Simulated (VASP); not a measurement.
# Si5Mo2 (P4/mmm) in VASP: single point with PBE

Aim: the single point of Si5Mo2 with PBE.

All numbers are computed with VASP 6.6.1; they aren't measurements. Logs are shortened: lines on timing, memory, paths and dates and some standing lists are left out, and cuts for length are marked.

## 1. The cell of the first run

It takes space group P4/mmm (No. 123, tetragonal). Conventional cell: a = 8.163 Å, b = 8.163 Å, c = 2.497 Å, α = 90.00°, β = 90.00°, γ = 90.00°. Si (site symmetry 4/mmm) has 2 Si at 2.50 Å within 3.3 Å. Si (site symmetry m2m) has 1 Mo at 2.38 Å and 4 Si at 2.41 to 2.50 Å within 3.1 Å. Mo (site symmetry mmm) has 2 Si at 2.38 Å and 2 Mo at 2.50 Å within 3.1 Å.

The cell was generated, and may not be a known phase.

## 2. Single point, PBE

Contents of INCAR:

```
PREC     = Accurate       # precision mode
ENCUT    = 500            # plane-wave cutoff, eV
EDIFF    = 1E-6           # SCF threshold, eV
ISMEAR   = 0              # smearing method
SIGMA    = 0.2            # smearing width, eV
LREAL    = F              # projectors in reciprocal space
LASPH    = T              # aspherical terms in the spheres
NELM     = 120            # most SCF steps
ALGO     = Normal         # electronic algorithm
ISIF     = 2              # what is computed and relaxed
LWAVE    = F              # write WAVECAR
LCHARG   = T              # write CHGCAR
GGA      = PE             # functional
LELF     = T              # ELF
LVHAR    = T            
NBANDS   = 33             # bands
GGA_COMPAT= F
```

Contents of KPOINTS:

```
regular mesh
0
Gamma
  3 3 4
```

Contents of POSCAR:

```
Si5Mo2
1.0
    8.1631574769      0.0000000000      0.0000000000
    0.0000000000      8.1631574769      0.0000000000
    0.0000000000      0.0000000000      2.4969473100
Si Mo
5 2
Direct
    0.0000000000      0.0000000000      0.5000000000
    0.2915242022      0.5000000000      0.5000000000
    0.7084757978      0.5000000000      0.5000000000
    0.5000000000      0.2915242022      0.5000000000
    0.5000000000      0.7084757978      0.5000000000
    0.5000000000      0.0000000000      0.5000000000
    0.0000000000      0.5000000000      0.5000000000
```

Potentials or basis: VASP PAW PBE potentials, release 64 (Si, Mo_sv).

Command:

```sh
$ cat potpaw_PBE.64/Si/POTCAR potpaw_PBE.64/Mo_sv/POTCAR > POTCAR
$ mpirun -np 1 vasp_std > vasp.out
```

OUTCAR:

```text
PREC = Accurate
   ENCUT = 500
   EDIFF = 1E-6
   ISMEAR = 0
   LREAL = F
   LASPH = T
   NELM = 120
   ISIF = 2
   GGA = PE

 ion  position               nearest neighbor table
   1  0.000  0.000  0.500-
   2  0.292  0.500  0.500-   7 2.38   5 2.41   4 2.41
   3  0.708  0.500  0.500-   7 2.38   5 2.41   4 2.41
   4  0.500  0.292  0.500-   6 2.38   3 2.41   2 2.41
   5  0.500  0.708  0.500-   6 2.38   3 2.41   2 2.41
   6  0.500  0.000  0.500-   4 2.38   5 2.38
   7  0.000  0.500  0.500-   2 2.38   3 2.38

  LATTYP: Found a simple tetragonal cell.
 ALAT       =     8.1631574769
 C/A-ratio  =     0.3058800859

  Lattice vectors:

 A1 = (   8.1631574769,   0.0000000000,   0.0000000000)
 A2 = (   0.0000000000,   8.1631574769,   0.0000000000)
 A3 = (   0.0000000000,   0.0000000000,   2.4969473100)

Analysis of symmetry for initial positions (statically):
=====================================================================
 Subroutine PRICEL returns:
 Original cell was already a primitive cell.

 Routine SETGRP: Setting up the symmetry group for a
 simple tetragonal supercell.

 Subroutine GETGRP returns: Found 16 space group operations
 (whereof 16 operations were pure point group operations)
 out of a pool of 16 trial point group operations.

The static configuration has the point symmetry D_4h.

Analysis of symmetry for dynamics (positions and initial velocities):
=====================================================================
 Subroutine PRICEL returns:
 Original cell was already a primitive cell.

 Routine SETGRP: Setting up the symmetry group for a
 simple tetragonal supercell.

 Subroutine GETGRP returns: Found 16 space group operations
 (whereof 16 operations were pure point group operations)
 out of a pool of 16 trial point group operations.

The dynamic configuration has the point symmetry D_4h.

 Subroutine INISYM returns: Found 16 space group operations
 (whereof 16 operations are pure point group operations),
 and found     1 'primitive' translations

----------------------------------------------------------------------------------------

                                     Primitive cell

  volume of cell :     166.3894

  direct lattice vectors                    reciprocal lattice vectors
     8.163157477  0.000000000  0.000000000     0.122501618  0.000000000  0.000000000
     0.000000000  8.163157477  0.000000000     0.000000000  0.122501618  0.000000000
     0.000000000  0.000000000  2.496947310     0.000000000  0.000000000  0.400489028

  length of vectors
     8.163157477  8.163157477  2.496947310     0.122501618  0.122501618  0.400489028

  position of ions in fractional coordinates (direct lattice)
     0.000000000  0.000000000  0.500000000
     0.291524202  0.500000000  0.500000000
     0.708475798  0.500000000  0.500000000
     0.500000000  0.291524202  0.500000000
     0.500000000  0.708475798  0.500000000
     0.500000000  0.000000000  0.500000000
     0.000000000  0.500000000  0.500000000

  ion indices of the primitive-cell ions
   primitive index   ion index
                 1           1
                 2           2
                 3           3
                 4           4
                 5           5
                 6           6
                 7           7

----------------------------------------------------------------------------------------

 KPOINTS: regular mesh

Automatic generation of k-mesh.
 Grid dimensions read from file:
 generate k-points for:    3    3    4

 Generating k-lattice:

  Cartesian coordinates                     Fractional coordinates (reciprocal lattice)
     0.040833873  0.000000000  0.000000000     0.333333333  0.000000000  0.000000000
     0.000000000  0.040833873  0.000000000     0.000000000  0.333333333  0.000000000
     0.000000000  0.000000000  0.100122257     0.000000000  0.000000000  0.250000000

  Length of vectors
     0.040833873  0.040833873  0.100122257

  Shift w.r.t. Gamma in fractional coordinates (k-lattice)
     0.000000000  0.000000000  0.000000000

 Subroutine IBZKPT returns following result:
 ===========================================

 Found      9 irreducible k-points:

 Following reciprocal coordinates:
            Coordinates               Weight
  0.000000  0.000000  0.000000      1.000000
  0.333333  0.000000  0.000000      4.000000
  0.333333  0.333333  0.000000      4.000000
  0.000000  0.000000  0.250000      2.000000
  0.333333  0.000000  0.250000      8.000000
  0.333333  0.333333  0.250000      8.000000
  0.000000  0.000000  0.500000      1.000000
  0.333333  0.000000  0.500000      4.000000
  0.333333  0.333333  0.500000      4.000000
   k-points           NKPTS =      9   k-points in BZ     NKDIM =      9   number of bands    NBANDS=     33
   number of dos      NEDOS =    301   number of ions     NIONS =      7
   total plane-waves  NPLWV =  64800
   dimension x,y,z NGX =    60 NGY =   60 NGZ =   18
   dimension x,y,z NGXF=   120 NGYF=  120 NGZF=   36
   ions per type =               5   2
   NGX,Y,Z   is equivalent  to a cutoff of  12.22, 12.22, 11.98 a.u.
   NGXF,Y,Z  is equivalent  to a cutoff of  24.44, 24.44, 23.97 a.u.
 SYSTEM =  unknown system
   PREC   = accura    normal or accurate (medium, high low for compatibility)
   ISTART =      0    job   : 0-new  1-cont  2-samecut
   ICHARG =      2    charge: 1-file 2-atom 10-const
   ISPIN  =      1    spin polarized calculation?
   LNONCOLLINEAR =      F non collinear calculations
   LSORBIT =      F    spin-orbit coupling
   LASPH  =      T    aspherical Exc in radial PAW
   ENCUT  =  500.0 eV  36.75 Ry    6.06 a.u.  14.88 14.88  4.55*2*pi/ulx,y,z
   NELM   =    120;   NELMIN=  2; NELMDL= -5     # of ELM steps
   EDIFF  = 0.1E-05   stopping-criterion for ELM
   LREAL  =      F    real-space projection
   EDIFFG = 0.1E-04   stopping-criterion for IOM
   NSW    =      0    number of steps for IOM
   IBRION =     -1    ionic relax: 0-MD 1-quasi-New 2-CG
   NFREE  =      0    steps in history (QN), initial steepest desc. (CG)
   ISIF   =      2    stress and relaxation
   ISYM   =      2    0-nonsym 1-usesym 2-fastsym
   POTIM  = 0.5000    time-step for ionic-motion
   TEBEG  =    0.0;   TEEND  =   0.0 temperature during run
   PSTRESS=    0.0 pullay stress
   NELECT =      48.0000    total number of electrons
   NUPDOWN=      -1.0000    fix difference up-down
   EMIN   =  10.00;   EMAX   =-10.00  energy-range for DOS
   EFERMI =   0.00;   METHOD = LEGACY
   ISMEAR =     0;   SIGMA  =   0.20  broadening in eV -4-tet -1-fermi 0-gaus
   EFERMI_NEDOS =   21; number of points for ismear=-14 and -15
   IALGO  =     38    algorithm
   IMIX   =      4    mixing-type and parameters
     AMIX     =   0.40;   BMIX     =  1.00
     AMIX_MAG =   1.60;   BMIX_MAG =  1.00
  volume/ion in A,a.u.               =      23.77       160.41
  Fermi-wavevector in a.u.,A,eV,Ry     =   1.081716  2.044147 15.920312  1.170110
  Thomas-Fermi vector in A             =   2.217740
   LORBIT       =      0    0 simple, 1 ext, 2 COOP (PROOUT), +10 PAW based schemes
   GGA     = PE    functional components
   LHFCALC =     F    Hartree Fock is set to
   AEXX    =    0.0000 exact exchange contribution
   IVDW    =     0    specifies the selected vdW correction
   LEPSILON=     F    determine dielectric tensor
   LRPA    =     F    only Hartree local field effects (RPA)
 non-spin polarized calculation
 Gauss-broadening in eV      SIGMA  =   0.20
  energy-cutoff  :      500.00
  volume of cell :      166.39
 maximum number of plane-waves:      4273
 NGX is ok and might be reduce to    60

 number of electron      47.9999994 magnetization

 Free energy of the ion-electron system (eV)
  ---------------------------------------------------
  ext. energy  EPLUGINS =         0.00000000
  ---------------------------------------------------
  free energy    TOTEN  =       -39.60268514 eV

  energy without entropy =      -39.45869044  energy(sigma->0) =      -39.53068779

 E-fermi :   4.8649     XC(G=0):  -9.2478

 val. band max:        4.8219302606   @ k =   0.3333   0.3333   0.2500
 cond. band min:       4.8880944571   @ k =   0.3333   0.0000   0.2500
 fundamental gap:      0.0661641965
 Fermi energy:         4.8648955215

 k-point     1 :       0.0000    0.0000    0.0000
  band No.  band energies     occupation
      1     -55.7158      2.00000
      2     -55.7158      2.00000
      3     -29.9025      2.00000
      4     -29.9025      2.00000
      5     -29.8338      2.00000
      6     -29.8338      2.00000
[... 25 lines left out ...]
     32       8.2036      0.00000
     33       8.2036      0.00000

 k-point     2 :       0.3333    0.0000    0.0000
  band No.  band energies     occupation
      1     -55.7158      2.00000
      2     -55.7158      2.00000
      3     -29.9025      2.00000
      4     -29.9025      2.00000
      5     -29.8338      2.00000
      6     -29.8338      2.00000
[... 25 lines left out ...]
     32       8.2036      0.00000
     33       8.5930      0.00000

 k-point     3 :       0.3333    0.3333    0.0000
  band No.  band energies     occupation
      1     -55.7158      2.00000
      2     -55.7158      2.00000
      3     -29.9026      2.00000
      4     -29.9024      2.00000
      5     -29.8339      2.00000
      6     -29.8338      2.00000
[... 25 lines left out ...]
     32       8.2057      0.00000
     33       8.3263      0.00000

 k-point     4 :       0.0000    0.0000    0.2500
  band No.  band energies     occupation
      1     -55.5716      2.00000
      2     -55.5716      2.00000
      3     -29.7769      2.00000
      4     -29.7769      2.00000
      5     -29.7576      2.00000
      6     -29.7576      2.00000
[... 133 lines left out ...]
     32       7.7258      0.00000
     33       7.7258      0.00000

 k-point     8 :       0.3333    0.0000    0.5000
  band No.  band energies     occupation
      1     -55.4226      2.00000
      2     -55.4226      2.00000
      3     -30.6910      2.00000
      4     -30.6909      2.00000
      5     -29.6482      2.00000
      6     -29.6482      2.00000
[... 25 lines left out ...]
     32       7.8495      0.00000
     33       8.4223      0.00000

 k-point     9 :       0.3333    0.3333    0.5000
  band No.  band energies     occupation
      1     -55.4226      2.00000
      2     -55.4226      2.00000
      3     -30.6910      2.00000
      4     -30.6910      2.00000
      5     -29.6483      2.00000
      6     -29.6482      2.00000
[... 25 lines left out ...]
     32       8.2830      0.00000
     33       8.5547      0.00000

------------------------ aborting loop because EDIFF is reached ----------------------------------------

  FORCE on cell =-STRESS in cart. coord.  units (eV):
  Direction    XX          YY          ZZ          XY          YZ          ZX
  --------------------------------------------------------------------------------------
  -------------------------------------------------------------------------------------
  Total       -0.0877818     -0.0877818      0.0438151      0.0000000     -0.0000000      0.0000000
  in kB       -0.8452583     -0.8452583      0.4218988      0.0000000     -0.0000000      0.0000000
  external PRESSURE =      -0.4228726 kB  Pullay stress =       0.0000000 kB

 VOLUME and BASIS-vectors are now :
 -----------------------------------------------------------------------------
  energy-cutoff  :      500.00
  volume of cell :      166.39
      direct lattice vectors                 reciprocal lattice vectors
     8.163157477  0.000000000  0.000000000     0.122501618  0.000000000  0.000000000
     0.000000000  8.163157477  0.000000000     0.000000000  0.122501618  0.000000000
     0.000000000  0.000000000  2.496947310     0.000000000  0.000000000  0.400489028

 POSITION                                       TOTAL-FORCE (eV/Angst)
 -----------------------------------------------------------------------------------
      0.00000      0.00000      1.24847        -0.000000      0.000000     -0.000000
      2.37976      4.08158      1.24847         0.023370      0.000000      0.000000
      5.78340      4.08158      1.24847        -0.023370      0.000000     -0.000000
      4.08158      2.37976      1.24847         0.000000      0.023370      0.000000
      4.08158      5.78340      1.24847         0.000000     -0.023370      0.000000
      4.08158      0.00000      1.24847        -0.000000      0.000000     -0.000000
      0.00000      4.08158      1.24847        -0.000000      0.000000     -0.000000
 -----------------------------------------------------------------------------------
    total drift:                                0.000000     -0.000000      0.000000

  FREE ENERGIE OF THE ION-ELECTRON SYSTEM (eV)
  ---------------------------------------------------
  free  energy   TOTEN  =       -39.6026851388 eV

  energy  without entropy=      -39.4586904377  energy(sigma->0) =      -39.53068779
```

It took 48 s on 1 thread of Intel Xeon 8481C, shared host; peak memory 0.25 GiB.

What came out:

```
Free energy            : -39.6027 eV
Pressure               : 0.0 GPa
Largest force          : 0.023 eV/Å
Band gap on the k mesh : zero (bands 24 and 25 overlap by 0.47 eV)
```

Forces in eV/Å, atoms in the order of the input:
```
Si   0.000  0.000  0.000
Si   0.023  0.000  0.000
Si  -0.023  0.000  0.000
Si   0.000  0.023  0.000
Si   0.000 -0.023  0.000
Mo   0.000  0.000  0.000
Mo   0.000  0.000  0.000
```

Caveat: the k points lie up to 0.63 Å⁻¹ apart.

The gap in the log of VASP goes by the Fermi energy; the results here count the filled bands.